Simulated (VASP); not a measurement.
Wanted: the native input for a VASP 6.6.1 run.

| Item | Value |
| --- | --- |
| Task | single point |
| Functional | PBE |
| Potentials or basis | VASP PAW PBE potentials, release 64 (Al, Si, Cl) |
| Cutoff | 520 eV |
| k mesh | 3 × 2 × 1 |
| Occupations | gaussian, width 0.1 eV |
| Spin | no spin polarisation |
| Dipole correction | no |
| Further INCAR settings | LREAL = Auto; ALGO = Normal; EDIFF = 1e-06; NBANDS = 64 |

The structure of Al24SiCl2 lies in POSCAR:

```
Al24SiCl2
1.0
    5.7275650000      0.0000000000      0.0000000000
    0.0000000000      8.5913470000      0.0000000000
    0.0000000000      0.0000000000     18.0750000000
Al Si Cl
24 1 2
Direct
    0.2499999564      0.1666666473      0.0553250346
    0.7500000436      0.1666666473      0.0553250346
    0.2499999564      0.5000000582      0.0553250346
    0.7500000436      0.5000000582      0.0553250346
    0.2499999564      0.8333333527      0.0553250346
    0.7500000436      0.8333333527      0.0553250346
    0.0013751044      0.0009311695      0.1659172891
    0.4984681972      0.0001587644      0.1655775380
    0.0017668940      0.3293722160      0.1671661964
    0.4995681411      0.3311721666      0.1664862517
    0.0040631577      0.6642116772      0.1660801107
    0.4982716041      0.6640434847      0.1651734993
    0.2585763758      0.1579526470      0.2835920332
    0.7554940014      0.1590770341      0.2820479115
    0.2555752750      0.4922690237      0.2843367635
    0.7579714940      0.4952628499      0.2777028492
    0.2570567073      0.8265254564      0.2816220194
    0.7534329161      0.8270180450      0.2742169848
    0.0007280581     -0.0089351530      0.3883500415
    0.5172969665     -0.0176734801      0.3904771231
    0.0039098640      0.3212495084      0.3897793084
    0.5174216268      0.3293294986      0.3903743845
   -0.0025894075      0.6633339335      0.3889493776
    0.5147718097      0.6600271180      0.3865346611
    0.2651704520      0.1540926004      0.4731041770
    0.0715019384      0.5945771949      0.5043907054
    0.2726497211      0.1514160701      0.5884798340
```

These files were run (other wordings do the same):

INCAR

```
SYSTEM = Al24SiCl2
  PREC = Accurate
  ENCUT = 520
  EDIFF = 1E-6
  ISMEAR = 0
  SIGMA = 0.1
  LREAL = Auto
  LASPH = .True.
  NELM = 100
  ALGO = Normal
  ISIF = 2
  LWAVE = .False.
  LCHARG = .True.
  GGA = PE
  LELF = .True.
  LVHAR = .True.
  NBANDS = 64
```

KPOINTS

```
Automatic mesh
0
Gamma
  3 2 1
  0 0 0
```

Potentials or basis: VASP PAW PBE potentials, release 64 (Al, Si, Cl).

The run is started by

```bash
$ cat potpaw_PBE.64/Al/POTCAR potpaw_PBE.64/Si/POTCAR potpaw_PBE.64/Cl/POTCAR > POTCAR
$ mpirun -np 1 vasp_std > vasp.out
```

Results of the run:

```
Largest force          : 0.095 eV/Å
Band gap on the k mesh : zero (bands 45 and 46 overlap by 0.37 eV)
```

Caveat: the k points lie up to 0.37 Å⁻¹ apart; there is no dipole correction, which matters where the two faces differ.

Run time: 7.8 min on 1 thread of Intel(R) Xeon(R) Platinum 8488C (Sapphire Rapids), on a shared host, peak memory 0.86 GiB.
